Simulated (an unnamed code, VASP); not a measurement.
# Two plane-wave programs on Hg

```xyz
1
Lattice="2.2340 -2.0459 0.0000 2.2340 2.0459 0.0000 -0.3487 0.0000 3.0398" Properties=species:S:1:pos:R:3 pbc="T T T"
Hg    2.0596    0.0000    1.5199
```

Alike in both runs: task relaxation of cell and atoms; functional PBE; k mesh 14 × 14 × 14; occupations gaussian, width 0.1 eV; no spin polarisation.

|  | VASP | unnamed code |
| --- | --- | --- |
| version | VASP 6.6.1 | unnamed code |
| potentials or method | VASP PAW PBE potentials, release 64 (Hg) | scalar-relativistic, plane waves, PAW |
| plane-wave cutoff (eV) | 600 | 420 |
| valence electrons in the cell | 12 | 20 |

|  | VASP | unnamed code | unnamed code less VASP |
| --- | --- | --- | --- |
| gap on the k mesh at the Fermi level, each at its own relaxed structure (eV) | none | none | - |
| relaxed volume (Å³/atom) | 29.50 | 29.09 | -0.415 |
| relaxed length of the cell vector where the two differ most in proportion (Å) | 3.115 | 3.100 | -0.0147 |

A gap of «none» marks a metal or a gap that the smearing closes. VASP's potentials hold 12 valence electrons a cell and the unnamed code's 20, so a difference there can come from the potentials and not from the codes.

Spin-orbit coupling is off throughout.

Time and hardware:

|  | VASP | unnamed code |
| --- | --- | --- |
| wall time | not given | 194 s |
| run on | 1 core | 1 thread |
| processor | AMD EPYC 7R43 (Zen 3) | not recorded |
| launch command | `mpirun -np 1 vasp_std > vasp.out` | `dft run input.yaml --threads 1 --pin off --max-ram 1331MiB --backend cpu --events-out ev --progress --plain --runs-dir out` |

Each time is that of a single run on a shared host, so it is rough. The unnamed code's time covers its whole relaxation, of 13 steps. The unnamed code was a development build.
